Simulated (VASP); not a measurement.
# BTe2MoAs (an interface model) in VASP: single point with PBEsol+D4

Aim: the single point of BTe2MoAs (an interface model) with PBEsol+D4.

All numbers are computed with VASP 6.6.1; they aren't measurements. Logs are shortened: lines on timing, memory, paths and dates and some standing lists are left out, and cuts for length are marked.

## Step 1: The cell of the first run

The cell holds layers of an interface, 5 atoms: a = 3.409 Å, b = 3.409 Å, c = 21.820 Å, α = 90.00°, β = 90.00°, γ = 120.00°.

## Step 2: Single point, PBEsol+D4

INCAR

```
SYSTEM = BTe2MoAs
PREC = Accurate
ENCUT = 420
EDIFF = 1E-6
ISMEAR = 0
SIGMA = 0.04
LREAL = .FALSE.
LASPH = .TRUE.
NELM = 120
ALGO = Normal
ISIF = 2
LWAVE = .FALSE.
LCHARG = .FALSE.
LDIPOL = .TRUE.
IDIPOL = 3
DIPOL = 0.5 0.5 0.519
GGA = PS
IVDW = 13
NBANDS = 25
GGA_COMPAT = .FALSE.
NELMDL = -8
```

KPOINTS

```
regular mesh
0
G
  12 12 1
  0 0 0
```

POSCAR

```
BTe2MoAs
1.0
    3.4092511634      0.0000000000      0.0000000000
   -1.7046255817      2.9524981153      0.0000000000
    0.0000000000      0.0000000000     21.8200000000
Te Mo B As
2 1 1 1
Direct
    0.6666666667      0.3333333333      0.3403601249
    0.6666666667      0.3333333333      0.5083784468
    0.3333333333      0.6666666667      0.4241940269
    0.0000000000      0.0000000000      0.6598246484
    0.3333333333      0.6666666667      0.6598183718
```

Potentials or basis: VASP PAW PBE potentials, release 64 (Te, Mo_sv, B, As).

Run with:

```console
cat potpaw_PBE.64/Te/POTCAR potpaw_PBE.64/Mo_sv/POTCAR potpaw_PBE.64/B/POTCAR potpaw_PBE.64/As/POTCAR > POTCAR
mpirun -np 1 vasp_std > vasp.out
```

OUTCAR:

```text
SYSTEM = BTe2MoAs
   PREC = Accurate
   ENCUT = 420
   EDIFF = 1E-6
   ISMEAR = 0
   LREAL = .FALSE.
   LASPH = .TRUE.
   NELM = 120
   ISIF = 2
   GGA = PS
   IVDW = 13
   NELMDL = -8

 ion  position               nearest neighbor table
   1  0.667  0.333  0.340-   3 2.69   3 2.69   3 2.69   2 3.67
   2  0.667  0.333  0.508-   3 2.69   3 2.69   3 2.69   1 3.67
   3  0.333  0.667  0.424-   1 2.69   1 2.69   1 2.69   2 2.69   2 2.69   2 2.69
   4  0.000  0.000  0.660-   5 1.97   5 1.97   5 1.97
   5  0.333  0.667  0.660-   4 1.97   4 1.97   4 1.97

  LATTYP: Found a hexagonal cell.
 ALAT       =     3.4092511634
 C/A-ratio  =     6.4002324716

  Lattice vectors:

 A1 = (   3.4092511634,   0.0000000000,   0.0000000000)
 A2 = (  -1.7046255817,   2.9524981153,   0.0000000000)
 A3 = (   0.0000000000,   0.0000000000,  21.8200000000)

Analysis of symmetry for initial positions (statically):
=====================================================================
 Subroutine PRICEL returns:
 Original cell was already a primitive cell.

 Routine SETGRP: Setting up the symmetry group for a
 hexagonal supercell.

 Subroutine GETGRP returns: Found  6 space group operations
 (whereof  6 operations were pure point group operations)
 out of a pool of 24 trial point group operations.

The static configuration has the point symmetry C_3v.

Analysis of symmetry for dynamics (positions and initial velocities):
=====================================================================
 Subroutine PRICEL returns:
 Original cell was already a primitive cell.

 Routine SETGRP: Setting up the symmetry group for a
 hexagonal supercell.

 Subroutine GETGRP returns: Found  6 space group operations
 (whereof  6 operations were pure point group operations)
 out of a pool of 24 trial point group operations.

The dynamic configuration has the point symmetry C_3v.

 Subroutine INISYM returns: Found  6 space group operations
 (whereof  6 operations are pure point group operations),
 and found     1 'primitive' translations

----------------------------------------------------------------------------------------

                                     Primitive cell

  volume of cell :     219.6359

  direct lattice vectors                    reciprocal lattice vectors
     3.409251163  0.000000000  0.000000000     0.293319545  0.169348118  0.000000000
    -1.704625582  2.952498115  0.000000000     0.000000000  0.338696237  0.000000000
     0.000000000  0.000000000 21.820000000     0.000000000  0.000000000  0.045829514

  length of vectors
     3.409251163  3.409251163 21.820000000     0.338696237  0.338696237  0.045829514

  position of ions in fractional coordinates (direct lattice)
     0.666666667  0.333333333  0.340360125
     0.666666667  0.333333333  0.508378447
     0.333333333  0.666666667  0.424194027
     0.000000000  0.000000000  0.659824648
     0.333333333  0.666666667  0.659818372

  ion indices of the primitive-cell ions
   primitive index   ion index
                 1           1
                 2           2
                 3           3
                 4           4
                 5           5

----------------------------------------------------------------------------------------

 KPOINTS: regular mesh

Automatic generation of k-mesh.
 Grid dimensions read from file:
 generate k-points for:   12   12    1

 Generating k-lattice:

  Cartesian coordinates                     Fractional coordinates (reciprocal lattice)
     0.024443295  0.014112343  0.000000000     0.083333333  0.000000000  0.000000000
     0.000000000  0.028224686  0.000000000     0.000000000  0.083333333  0.000000000
     0.000000000  0.000000000  0.045829514     0.000000000  0.000000000  1.000000000

  Length of vectors
     0.028224686  0.028224686  0.045829514

  Shift w.r.t. Gamma in fractional coordinates (k-lattice)
     0.000000000  0.000000000  0.000000000

 Subroutine IBZKPT returns following result:
 ===========================================

 Found     19 irreducible k-points:

 Following reciprocal coordinates:
            Coordinates               Weight
  0.000000  0.000000  0.000000      1.000000
  0.083333 -0.000000  0.000000      6.000000
  0.166667 -0.000000  0.000000      6.000000
  0.250000  0.000000  0.000000      6.000000
  0.333333 -0.000000  0.000000      6.000000
  0.416667 -0.000000  0.000000      6.000000
[... 11 lines left out ...]
  0.333333  0.250000  0.000000     12.000000
  0.333333  0.333333  0.000000      2.000000
   k-points           NKPTS =     19   k-points in BZ     NKDIM =     19   number of bands    NBANDS=     25
   number of dos      NEDOS =    301   number of ions     NIONS =      5
   total plane-waves  NPLWV =  86400
   dimension x,y,z NGX =    24 NGY =   24 NGZ =  150
   dimension x,y,z NGXF=    48 NGYF=   48 NGZF=  300
   ions per type =               2   1   1   1
   NGX,Y,Z   is equivalent  to a cutoff of  11.70, 11.70, 11.43 a.u.
   NGXF,Y,Z  is equivalent  to a cutoff of  23.41, 23.41, 22.86 a.u.
 SYSTEM =  BTe2MoAs
   PREC   = accura    normal or accurate (medium, high low for compatibility)
   ISTART =      0    job   : 0-new  1-cont  2-samecut
   ICHARG =      2    charge: 1-file 2-atom 10-const
   ISPIN  =      1    spin polarized calculation?
   LNONCOLLINEAR =      F non collinear calculations
   LSORBIT =      F    spin-orbit coupling
   LASPH  =      T    aspherical Exc in radial PAW
   ENCUT  =  420.0 eV  30.87 Ry    5.56 a.u.   5.70  5.70 36.46*2*pi/ulx,y,z
   NELM   =    120;   NELMIN=  2; NELMDL= -8     # of ELM steps
   EDIFF  = 0.1E-05   stopping-criterion for ELM
   LREAL  =      F    real-space projection
   EDIFFG = 0.1E-04   stopping-criterion for IOM
   NSW    =      0    number of steps for IOM
   IBRION =     -1    ionic relax: 0-MD 1-quasi-New 2-CG
   NFREE  =      0    steps in history (QN), initial steepest desc. (CG)
   ISIF   =      2    stress and relaxation
   ISYM   =      2    0-nonsym 1-usesym 2-fastsym
   POTIM  = 0.5000    time-step for ionic-motion
   TEBEG  =    0.0;   TEEND  =   0.0 temperature during run
   PSTRESS=    0.0 pullay stress
   NELECT =      34.0000    total number of electrons
   NUPDOWN=      -1.0000    fix difference up-down
   EMIN   =  10.00;   EMAX   =-10.00  energy-range for DOS
   EFERMI =   0.00;   METHOD = LEGACY
   ISMEAR =     0;   SIGMA  =   0.04  broadening in eV -4-tet -1-fermi 0-gaus
   EFERMI_NEDOS =   21; number of points for ismear=-14 and -15
   IALGO  =     38    algorithm
   IMIX   =      4    mixing-type and parameters
     AMIX     =   0.40;   BMIX     =  1.00
     AMIX_MAG =   1.60;   BMIX_MAG =  1.00
  volume/ion in A,a.u.               =      43.93       296.44
  Fermi-wavevector in a.u.,A,eV,Ry     =   0.879023  1.661112 10.512958  0.772681
  Thomas-Fermi vector in A             =   1.999189
   LORBIT       =      0    0 simple, 1 ext, 2 COOP (PROOUT), +10 PAW based schemes
   GGA     = PS    functional components
   LHFCALC =     F    Hartree Fock is set to
   AEXX    =    0.0000 exact exchange contribution
   IVDW    =    13    specifies the selected vdW correction
   LEPSILON=     F    determine dielectric tensor
   LRPA    =     F    only Hartree local field effects (RPA)
 non-spin polarized calculation
 Gauss-broadening in eV      SIGMA  =   0.04
  energy-cutoff  :      420.00
  volume of cell :      219.64
 maximum number of plane-waves:      4310
 NGX is ok and might be reduce to    24
   NGX = 11   NGY = 11   NGZ = 73

 dipolmoment           0.000000      0.000000      0.001572 electrons x Angstroem

 number of electron      33.9999997 magnetization

 dipolmoment           0.000000      0.000000     -0.000923 electrons x Angstroem

 Free energy of the ion-electron system (eV)
  ---------------------------------------------------
  ext. energy  EPLUGINS =         0.00000000
  ---------------------------------------------------
  free energy    TOTEN  =       -30.87110688 eV

  energy without entropy =      -30.87110688  energy(sigma->0) =      -30.87110688

 E-fermi :   1.0679     XC(G=0):  -5.4704

 val. band max:        0.8360089213   @ k =   0.5000   0.0000   0.0000
 cond. band min:       1.2639406590   @ k =   0.3333   0.3333   0.0000
 fundamental gap:      0.4279317376
 Fermi energy:         1.0678513626

 k-point     1 :       0.0000    0.0000    0.0000
  band No.  band energies     occupation
      1     -59.6442      2.00000
      2     -33.9047      2.00000
      3     -33.6849      2.00000
      4     -33.6849      2.00000
      5     -13.1690      2.00000
      6     -12.2250      2.00000
[... 17 lines left out ...]
     24       5.2433      0.00000
     25       5.3342      0.00000

 k-point     2 :       0.0833   -0.0000    0.0000
  band No.  band energies     occupation
      1     -59.6432      2.00000
      2     -33.9020      2.00000
      3     -33.6974      2.00000
      4     -33.6878      2.00000
      5     -13.0737      2.00000
      6     -12.1150      2.00000
[... 17 lines left out ...]
     24       5.3781      0.00000
     25       5.7212      0.00000

 k-point     3 :       0.1667   -0.0000    0.0000
  band No.  band energies     occupation
      1     -59.6404      2.00000
      2     -33.8944      2.00000
      3     -33.7314      2.00000
      4     -33.6957      2.00000
      5     -12.7913      2.00000
      6     -11.7936      2.00000
[... 412 lines left out ...]
 k-point    18 :       0.3333    0.2500    0.0000
  band No.  band energies     occupation
      1     -59.6275      2.00000
      2     -33.8598      2.00000
      3     -33.8366      2.00000
      4     -33.7804      2.00000
      5     -10.4863      2.00000
      6      -9.5584      2.00000
[... 17 lines left out ...]
     24       6.3361      0.00000
     25       6.9210      0.00000

 k-point    19 :       0.3333    0.3333    0.0000
  band No.  band energies     occupation
      1     -59.6270      2.00000
      2     -33.8584      2.00000
      3     -33.8228      2.00000
      4     -33.8017      2.00000
      5     -10.3089      2.00000
      6      -9.4312      2.00000
[... 17 lines left out ...]
     24       6.2305      0.00000
     25       7.1027      0.00000

------------------------ aborting loop because EDIFF is reached ----------------------------------------

 vacuum level on the upper side and lower side of the slab       (xc-potential included)        -0.187        -0.131

  DFT-D4 for vdW energy calculation

  Edisp (eV):   -1.09035

  FORCE on cell =-STRESS in cart. coord.  units (eV):
  Direction    XX          YY          ZZ          XY          YZ          ZX
  --------------------------------------------------------------------------------------
  -------------------------------------------------------------------------------------
  Total      -0.25941    -0.25941     0.03296    -0.00000    -0.00000     0.00000
  in kB      -1.89229    -1.89229     0.24043    -0.00000    -0.00000     0.00000
  external pressure =       -1.18 kB  Pullay stress =        0.00 kB

 VOLUME and BASIS-vectors are now :
 -----------------------------------------------------------------------------
  energy-cutoff  :      420.00
  volume of cell :      219.64
      direct lattice vectors                 reciprocal lattice vectors
     3.409251163  0.000000000  0.000000000     0.293319545  0.169348118  0.000000000
    -1.704625582  2.952498115  0.000000000     0.000000000  0.338696237  0.000000000
     0.000000000  0.000000000 21.820000000     0.000000000  0.000000000  0.045829514

 POSITION                                       TOTAL-FORCE (eV/Angst)
 -----------------------------------------------------------------------------------
      1.70463      0.98417      7.42666        -0.000000     -0.000000     -0.028629
      1.70463      0.98417     11.09282         0.000000     -0.000000      0.028341
     -0.00000      1.96833      9.25591         0.000000     -0.000000     -0.000898
      0.00000      0.00000     14.39737         0.000000     -0.000000      0.006417
     -0.00000      1.96833     14.39724        -0.000000      0.000000     -0.005231
 -----------------------------------------------------------------------------------
    total drift:                                0.000001     -0.000001      0.000360

  FREE ENERGIE OF THE ION-ELECTRON SYSTEM (eV)
  ---------------------------------------------------
  free  energy   TOTEN  =       -31.9614529680 eV

  energy  without entropy=      -31.9614529680  energy(sigma->0) =      -31.96145297

 vacuum level on the upper side and lower side of the slab         5.600         5.664
```

It took 100 s on 1 thread of Intel Xeon 8481C, shared host; peak memory 0.33 GiB.

What came out:

```
Free energy                : -31.9615 eV
Largest force              : 0.029 eV/Å
Band gap on the k mesh     : 0.43 eV (least direct gap 0.57 eV)
Dispersion energy per atom : -0.218 eV
```

Forces on the atoms (eV/Å):
```
Te   0.000  0.000 -0.029
Te   0.000  0.000  0.028
Mo   0.000  0.000 -0.001
B    0.000  0.000  0.006
As   0.000  0.000 -0.005
```

Caveat: the PAW data sets were made with another functional, which shifts forces and pressure a little; spin-orbit coupling is left out, which moves the levels of the heavy elements.
